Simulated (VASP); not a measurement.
Here is a VASP 6.6.1 calculation.

The input INCAR:

```
PREC = Accurate ; ENCUT = 520
EDIFF = 1E-8 ; ISMEAR = -1
SIGMA = 0.05 ; LREAL = False
LASPH = True ; NELM = 100
ALGO = Normal ; ISIF = 2
LWAVE = False ; LCHARG = False
GGA = PE ; LEFG = True
NBANDS = 20
```

The input KPOINTS:

```
regular mesh
0
Gamma
  10 10 10
```

File POSCAR:

```
MoS2
1.0
    1.5814998900      0.9130793900      6.1233282100
   -1.5814998900      0.9130793900      6.1233282100
    0.0000000000     -1.8261587800      6.1233282100
Mo S
1 2
Direct
    0.0000000000      0.0000000000      0.0000000000
    0.7484000000      0.7484000000      0.7484000000
    0.5849000000      0.5849000000      0.5849000000
```

Potentials or basis: VASP PAW PBE potentials, release 64 (Mo_sv, S).

Launch:

```sh
$ cat potpaw_PBE.64/Mo_sv/POTCAR potpaw_PBE.64/S/POTCAR > POTCAR
$ mpirun -np 1 vasp_std > vasp.out
```

**Question.** What does it give for the band gap on the k mesh?

**Answer.** 0.82 eV (least direct gap 1.92 eV).

**Question.** Predict the largest force.

**Answer.** 1.273 eV/Å.

**Question.** Predict the pressure.

**Answer.** 9.1 GPa.

Electric field gradients, principal values (V/Å²):
| atom | least | middle | greatest (by size) |
| --- | --- | --- | --- |
| 1 Mo | 46.704 | 46.704 | -93.408 |
| 2 S | 31.492 | 31.492 | -62.985 |
| 3 S | 30.829 | 30.829 | -61.658 |

Caveat: the stress differs along the axes, from 7 to 14 GPa; without QUAD_EFG the Cq values of the log hold for a quadrupole moment of 1 mb, not for the nuclei; forces of over 1 eV/Å act on the atoms, so gaps and moduli don't describe the material at rest. A k mesh can miss the band edges.

Run time: the VASP run behind this (3 atoms in its input) took 4 min (wall time) on one MPI rank of Intel Xeon Platinum 8488C (Sapphire Rapids). The host was shared with other jobs, which can slow a run.
